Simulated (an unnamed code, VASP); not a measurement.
BaTiO3: VASP beside the unnamed code

Contents of INCAR:

```
ALGO = Normal
EDIFF = 1E-6
ENCUT = 1340
GGA = PE
GGA_COMPAT = F
ISIF = 2
ISMEAR = 0
LASPH = T
LCHARG = F
LREAL = F
LWAVE = F
NBANDS = 28
NELM = 120
PREC = Accurate
SIGMA = 0.05
```

File KPOINTS:

```
k-points
0
Gamma
  6 6 6
```

File POSCAR:

```
BaTiO3
1.0
    2.8201246307      1.6529946342      2.3563003940
   -2.8201246307      1.6529946342      2.3563003940
    0.0000000000     -3.3059892684      2.3563003940
Ba Ti O
1 1 3
Direct
    0.0049545205      0.0049545205      0.0049545205
    0.5191875227      0.5191875227      0.5191875227
    0.4883938465      0.4883938465      0.9777702638
    0.4883938465      0.9777702638      0.4883938465
    0.9777702638      0.4883938465      0.4883938465
```

Input for the unnamed code:

```yaml
crystal:
  lattice:
    - [2.8201246307, 1.6529946342, 2.356300394]
    - [-2.8201246307, 1.6529946342, 2.356300394]
    - [0.0, -3.3059892684, 2.356300394]
  atoms:
    - { symbol: Ba, position: [0.0049545205, 0.0049545205, 0.0049545205] }
    - { symbol: Ti, position: [0.5191875227, 0.5191875227, 0.5191875227] }
    - { symbol: O, position: [0.4883938465, 0.4883938465, 0.9777702638] }
    - { symbol: O, position: [0.4883938465, 0.9777702638, 0.4883938465] }
    - { symbol: O, position: [0.9777702638, 0.4883938465, 0.4883938465] }
basis:
  ecutwfc: 420
kpoints:
  mp_grid: { grid: [6, 6, 6] }
hamiltonian:
  xc: pbe
scf:
  occupations: { method: gaussian, width: 0.05 }
output:
  forces: true
  stress: true
  eigenvalues: true
```

Change from the starting cell: strain -0.0150 x Voigt [1, 0, 0, 0, 0, 0], atoms carried along.

Alike in both runs: task single point; functional PBE; k mesh 6 × 6 × 6; occupations gaussian, width 0.05 eV; no spin polarisation.

|  | VASP | unnamed code |
| --- | --- | --- |
| version | VASP 6.6.1 | unnamed code |
| potentials or method | VASP PAW PBE potentials, release 64 (Ba_sv, Ti_sv, O_h) | scalar-relativistic, plane waves, PAW |
| plane-wave cutoff (eV) | 1340 | 420 |
| valence electrons in the cell | 40 | 40 |

```csv
,VASP,unnamed code,unnamed code less VASP
gap on the k mesh at the Fermi level (eV),2.61,2.65,+0.042
least direct gap on the mesh (eV),3.10,3.10,+0.006
pressure (GPa),4.0,2.5,-1.44
"traceless stress, the component that is largest in VASP (GPa)",2.29,2.23,-0.067
rms of the force components (eV/Å),0.106,0.088,-0.0177
```

Atom by atom the forces differ by 0.024 eV/Å (rms over components). The functional is the same, so the differences come from potentials, cutoffs and numerics.

Neither program's run includes spin-orbit coupling.

Run times:

|  | VASP | unnamed code |
| --- | --- | --- |
| wall time | not given | 9.6 s |
| run on | 1 core | 1 thread |
| processor | AMD EPYC 9R45 (Zen 5) | Arm Neoverse V2 |
| launch command | `mpirun -np 1 vasp_std > vasp.out` | `dft run input.yaml --threads 1 --pin off --max-ram 2560MiB --backend cpu --events-out ev --progress --plain --runs-dir out` |

Each run was timed once on a host shared with other jobs, which can slow it. A time includes anything else that the run computed. The unnamed code was a development build. These times show the scale of the cost.
